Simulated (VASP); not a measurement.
# Mo (P6_3/mmc) in VASP: a series of runs

The runs below take Mo through single point, relaxation of cell and atoms, with PBEsol.

All numbers are computed with VASP 6.6.1; they aren't measurements. Logs are shortened: lines on timing, memory, paths and dates and some standing lists are left out, and cuts for length are marked.

## 1. The cell of the first run

It takes space group P6_3/mmc (No. 194, hexagonal). The conventional cell has a = 2.735 Å, b = 2.735 Å, c = 9.830 Å, α = 90.00°, β = 90.00°, γ = 120.00°. Mo (site symmetry 3m) has 10 Mo at 2.55 to 2.85 Å within 3.4 Å.

This isn't the form of Mo at room conditions, which is bcc.

## 2. Single point, PBEsol

INCAR

```
PREC = Accurate
ENCUT = 520
EDIFF = 1E-6
ISMEAR = 0
SIGMA = 0.1
LREAL = F
LASPH = T
NELM = 60
ALGO = Fast
ISIF = 2
LWAVE = F
LCHARG = F
GGA = PS
NBANDS = 36
```

KPOINTS

```
regular mesh
0
Gamma
  21 21 6
```

POSCAR

```
Mo
1.0
    2.7348744282      0.0000000000      0.0000000000
   -1.3674372141      2.3684707309      0.0000000000
    0.0000000000      0.0000000000      9.8296781723
Mo
4
Direct
    0.3333333333      0.6666666667      0.3794939867
    0.6666666667      0.3333333333      0.8794939867
    0.6666666667      0.3333333333      0.6205060133
    0.3333333333      0.6666666667      0.1205060133
```

Potentials or basis: VASP PAW PBE potentials, release 64 (Mo_sv).

On the command line:

```sh
$ cat potpaw_PBE.64/Mo_sv/POTCAR > POTCAR
$ mpirun -np 1 vasp_std > vasp.out
```

OUTCAR:

```text
PREC = Accurate
   ENCUT = 520
   EDIFF = 1E-6
   ISMEAR = 0
   LREAL = F
   LASPH = T
   NELM = 60
   ISIF = 2
   GGA = PS

 ion  position               nearest neighbor table
   1  0.333  0.667  0.379-   4 2.55   3 2.85   3 2.85   3 2.85
   2  0.667  0.333  0.879-   3 2.55   4 2.85   4 2.85   4 2.85
   3  0.667  0.333  0.621-   2 2.55   1 2.85   1 2.85   1 2.85
   4  0.333  0.667  0.121-   1 2.55   2 2.85   2 2.85   2 2.85

  LATTYP: Found a hexagonal cell.
 ALAT       =     2.7348744282
 C/A-ratio  =     3.5941972585

  Lattice vectors:

 A1 = (   2.7348744282,   0.0000000000,   0.0000000000)
 A2 = (  -1.3674372141,   2.3684707309,   0.0000000000)
 A3 = (   0.0000000000,   0.0000000000,   9.8296781723)

Analysis of symmetry for initial positions (statically):
=====================================================================
 Subroutine PRICEL returns:
 Original cell was already a primitive cell.

 Routine SETGRP: Setting up the symmetry group for a
 hexagonal supercell.

 Subroutine GETGRP returns: Found 24 space group operations
 (whereof 12 operations were pure point group operations)
 out of a pool of 24 trial point group operations.

The static configuration has the point symmetry D_3d.
 The point group associated with its full space group is D_6h.

Analysis of symmetry for dynamics (positions and initial velocities):
=====================================================================
 Subroutine PRICEL returns:
 Original cell was already a primitive cell.

 Routine SETGRP: Setting up the symmetry group for a
 hexagonal supercell.

 Subroutine GETGRP returns: Found 24 space group operations
 (whereof 12 operations were pure point group operations)
 out of a pool of 24 trial point group operations.

The dynamic configuration has the point symmetry D_3d.
 The point group associated with its full space group is D_6h.

 Subroutine INISYM returns: Found 24 space group operations
 (whereof 12 operations are pure point group operations),
 and found     1 'primitive' translations

----------------------------------------------------------------------------------------

                                     Primitive cell

  volume of cell :      63.6714

  direct lattice vectors                    reciprocal lattice vectors
     2.734874428  0.000000000  0.000000000     0.365647501  0.211106683  0.000000000
    -1.367437214  2.368470731  0.000000000     0.000000000  0.422213366  0.000000000
[... 84 lines left out ...]
   LNONCOLLINEAR =      F non collinear calculations
   LSORBIT =      F    spin-orbit coupling
   LASPH  =      T    aspherical Exc in radial PAW
   ENCUT  =  520.0 eV  38.22 Ry    6.18 a.u.   5.09  5.09 18.28*2*pi/ulx,y,z
   NELM   =     60;   NELMIN=  2; NELMDL= -5     # of ELM steps
   EDIFF  = 0.1E-05   stopping-criterion for ELM
   LREAL  =      F    real-space projection
[... 7 lines left out ...]
   TEBEG  =    0.0;   TEEND  =   0.0 temperature during run
   PSTRESS=    0.0 pullay stress
   NELECT =      56.0000    total number of electrons
   NUPDOWN=      -1.0000    fix difference up-down
   EMIN   =  10.00;   EMAX   =-10.00  energy-range for DOS
   EFERMI =   0.00;   METHOD = LEGACY
   ISMEAR =     0;   SIGMA  =   0.10  broadening in eV -4-tet -1-fermi 0-gaus
   EFERMI_NEDOS =   21; number of points for ismear=-14 and -15
   IALGO  =     68    algorithm
   IMIX   =      4    mixing-type and parameters
     AMIX     =   0.40;   BMIX     =  1.00
     AMIX_MAG =   1.60;   BMIX_MAG =  1.00
  volume/ion in A,a.u.               =      15.92       107.42
  Fermi-wavevector in a.u.,A,eV,Ry     =   1.568517  2.964068 33.473679  2.460246
  Thomas-Fermi vector in A             =   2.670537
   LORBIT       =      0    0 simple, 1 ext, 2 COOP (PROOUT), +10 PAW based schemes
   GGA     = PS    functional components
   LHFCALC =     F    Hartree Fock is set to
   AEXX    =    0.0000 exact exchange contribution
   IVDW    =     0    specifies the selected vdW correction
   LEPSILON=     F    determine dielectric tensor
   LRPA    =     F    only Hartree local field effects (RPA)
 non-spin polarized calculation
 RMM-DIIS sequential band-by-band and
 Gauss-broadening in eV      SIGMA  =   0.10
  energy-cutoff  :      520.00
  volume of cell :       63.67
 maximum number of plane-waves:      1737
   NGX = 11   NGY = 11   NGZ = 37

 number of electron      55.9999994 magnetization

 Free energy of the ion-electron system (eV)
  ---------------------------------------------------
  ext. energy  EPLUGINS =         0.00000000
  ---------------------------------------------------
  free energy    TOTEN  =       -44.15983128 eV

  energy without entropy =      -44.13790368  energy(sigma->0) =      -44.14886748

 E-fermi :  11.9839     XC(G=0): -13.3654

 val. band max:       11.9833019509   @ k =   0.3333   0.2857   0.0000
 cond. band min:      11.9907165109   @ k =   0.1905   0.0952   0.0000
 fundamental gap:      0.0074145601
 Fermi energy:        11.9839228768

 k-point     1 :       0.0000    0.0000    0.0000
  band No.  band energies     occupation
      1     -48.8673      2.00000
      2     -48.7630      2.00000
      3     -48.7416      2.00000
      4     -48.6344      2.00000
      5     -23.7251      2.00000
      6     -23.1000      2.00000
[... 925 lines left out ...]
     35      14.0901      0.00000
     36      14.2545      0.00000

 [... further k-points ...]

------------------------ aborting loop because EDIFF is reached ----------------------------------------

  FORCE on cell =-STRESS in cart. coord.  units (eV):
  Direction    XX          YY          ZZ          XY          YZ          ZX
  --------------------------------------------------------------------------------------
  -------------------------------------------------------------------------------------
  Total        0.1955480      0.1955480      0.2359184      0.0000000      0.0000000      0.0000000
  in kB        4.9206140      4.9206140      5.9364625      0.0000000      0.0000000      0.0000000
  external PRESSURE =       5.2592302 kB  Pullay stress =       0.0000000 kB

 VOLUME and BASIS-vectors are now :
 -----------------------------------------------------------------------------
  energy-cutoff  :      520.00
  volume of cell :       63.67
      direct lattice vectors                 reciprocal lattice vectors
     2.734874428  0.000000000  0.000000000     0.365647501  0.211106683  0.000000000
    -1.367437214  2.368470731  0.000000000     0.000000000  0.422213366  0.000000000
     0.000000000  0.000000000  9.829678172     0.000000000  0.000000000  0.101732730

 POSITION                                       TOTAL-FORCE (eV/Angst)
 -----------------------------------------------------------------------------------
     -0.00000      1.57898      3.73030        -0.000000     -0.000000      0.015742
      1.36744      0.78949      8.64514         0.000000      0.000000      0.015742
      1.36744      0.78949      6.09937         0.000000      0.000000     -0.015742
     -0.00000      1.57898      1.18454        -0.000000     -0.000000     -0.015742
 -----------------------------------------------------------------------------------
    total drift:                                0.000000     -0.000000      0.000000

  FREE ENERGIE OF THE ION-ELECTRON SYSTEM (eV)
  ---------------------------------------------------
  free  energy   TOTEN  =       -44.1598312792 eV

  energy  without entropy=      -44.1379036785  energy(sigma->0) =      -44.14886748
```

OSZICAR:

```text
N       E                     dE             d eps       ncg     rms          rms(c)
DAV:   1     0.689357574878E+03    0.68936E+03   -0.35546E+04 13856   0.164E+03
DAV:   2    -0.235692610074E+02   -0.71293E+03   -0.69905E+03 15092   0.523E+02
DAV:   3    -0.462518662815E+02   -0.22683E+02   -0.21906E+02 18160   0.883E+01
DAV:   4    -0.466163065003E+02   -0.36444E+00   -0.36043E+00 15876   0.922E+00
DAV:   5    -0.466219518365E+02   -0.56453E-02   -0.56381E-02 15712   0.113E+00    0.302E+01
RMM:   6    -0.444245372050E+02    0.21974E+01   -0.44980E+00 13847   0.127E+01    0.978E+00
RMM:   7    -0.441593201586E+02    0.26522E+00   -0.19529E+00 14585   0.698E+00    0.180E+00
RMM:   8    -0.441571221225E+02    0.21980E-02   -0.20740E-01 16162   0.246E+00    0.878E-01
RMM:   9    -0.441588298491E+02   -0.17077E-02   -0.64781E-02 17317   0.972E-01    0.116E-01
RMM:  10    -0.441597829102E+02   -0.95306E-03   -0.11859E-02 19122   0.409E-01    0.528E-02
RMM:  11    -0.441598274197E+02   -0.44510E-04   -0.13139E-03 18085   0.162E-01    0.272E-02
RMM:  12    -0.441598224312E+02    0.49885E-05   -0.25780E-04 17116   0.800E-02    0.768E-03
RMM:  13    -0.441598322369E+02   -0.98057E-05   -0.83689E-05 18382   0.375E-02    0.734E-03
RMM:  14    -0.441598321086E+02    0.12829E-06   -0.14511E-05 14971   0.189E-02    0.312E-03
RMM:  15    -0.441598312792E+02    0.82940E-06   -0.41163E-06 12330   0.891E-03
   1 F= -.44159831E+02 E0= -.44148867E+02  d E =-.219276E-01
```

Run time: 5.2 min. Hardware: 1 thread of Intel Xeon Platinum 8488C (Sapphire Rapids), shared host; peak memory 0.4 GiB.

Results:

```
Free energy            : -44.1598 eV
Pressure               : 0.5 GPa
Largest force          : 0.016 eV/Å
Band gap on the k mesh : zero (bands 28 and 29 overlap by 1.63 eV)
```

Forces in eV/Å, atoms in the order of the input:
```
Mo   0.000  0.000  0.016
Mo   0.000  0.000  0.016
Mo   0.000  0.000 -0.016
Mo   0.000  0.000 -0.016
```

Stress tensor (GPa, compression positive):
```
0.49 0.00 0.00
0.00 0.49 0.00
0.00 0.00 0.59
```

Caveat: the PAW data sets were made with another functional, which shifts forces and pressure a little.

## 3. Relaxation of cell and atoms, PBEsol

INCAR

```
  PREC = Accurate
  ENCUT = 600
  EDIFF = 1E-6
  ISMEAR = 0
  SIGMA = 0.1
  LREAL = False
  LASPH = True
  NELM = 60
  ALGO = Fast
  ISIF = 3
  LWAVE = False
  LCHARG = False
  GGA = PS
  IBRION = 2
  NSW = 100
  EDIFFG = -0.01
```

KPOINTS

```
Automatic mesh
0
Gamma
  18 18 10
```

POSCAR

```
Mo
1.0
    2.7279645771      0.0000000000      0.0000000000
   -1.3639822885      2.3624866244      0.0000000000
    0.0000000000      0.0000000000      4.8332219794
Mo
2
Direct
    0.3333333333      0.6666666667      0.2500000000
    0.6666666667      0.3333333333      0.7500000000
```

Potentials or basis: VASP PAW PBE potentials, release 64 (Mo_sv).

On the command line:

```sh
$ cat potpaw_PBE.64/Mo_sv/POTCAR > POTCAR
$ mpirun -np 1 vasp_std > vasp.out
```

Wall time 13 min (1 thread of Oxide Virtual Turin-like, shared host); peak memory 0.23 GiB.

It converged, with:

| Item | Value |
| --- | --- |
| Free energy | -22.6652 eV |
| Relaxed volume | 15.64 Å³/atom |
| Relaxed cell | a = 2.732 Å, b = 2.732 Å, c = 4.840 Å, α = 90.00°, β = 90.00°, γ = 120.00° |
| Space group after relaxing (to 0.1 Å) | P6_3/mmc (No. 194) |
| Energy gained by relaxing | 0.2 meV/atom |
| Ionic steps | 7 |
| Pressure after relaxing | 0.0 GPa |
| Band gap on the k mesh | zero (bands 14 and 15 overlap by 1.96 eV) |

Stress tensor (GPa, compression positive):
```
-0.08  0.00  0.00
 0.00 -0.08  0.00
 0.00  0.00  0.04
```

The path:
```csv
step,energy change (eV),largest force (eV/Å),pressure (GPa),volume (Å³)
1,0.0000,0.0000,1.15,31.15
2,0.0031,0.0000,-3.01,31.65
3,-0.0005,0.0000,0.17,31.28
4,-0.0004,0.0000,-0.19,31.30
5,-0.0004,0.0000,-0.07,31.29
6,-0.0005,0.0000,-0.07,31.29
7,-0.0005,0.0000,-0.04,31.29
```

Final structure:
```yaml
crystal:
  lattice:
    - [2.73208, 0.00000, 0.00000]
    - [-1.36604, 2.36605, 0.00000]
    - [0.00000, 0.00000, 4.83974]
  atoms:
    - { symbol: Mo, position: [0.33333, 0.66667, 0.25000] }
    - { symbol: Mo, position: [0.66667, 0.33333, 0.75000] }
```

Levels at points of the mesh, in eV from the Fermi level:
```
           k point  band 10  band 11  band 12  band 13  band 14  band 15  band 16  band 17  band 18
(0.00, 0.00, 0.00)    -4.86    -1.77    -0.69    -0.69    -0.17    -0.17     0.68     1.46     1.46
(0.50, 0.00, 0.00)    -4.35    -4.23    -1.22    -0.47    -0.32    -0.20     3.82     4.63     4.89
(0.00, 0.00, 0.50)    -5.24    -1.94    -1.94    -0.66    -0.66    -0.66    -0.66     2.81     2.81
(0.50, 0.00, 0.50)    -4.87    -3.42    -3.42     1.25     1.25     1.85     1.85     4.80     4.81
```

Caveat: the PAW data sets were made with another functional, which shifts forces and pressure a little.
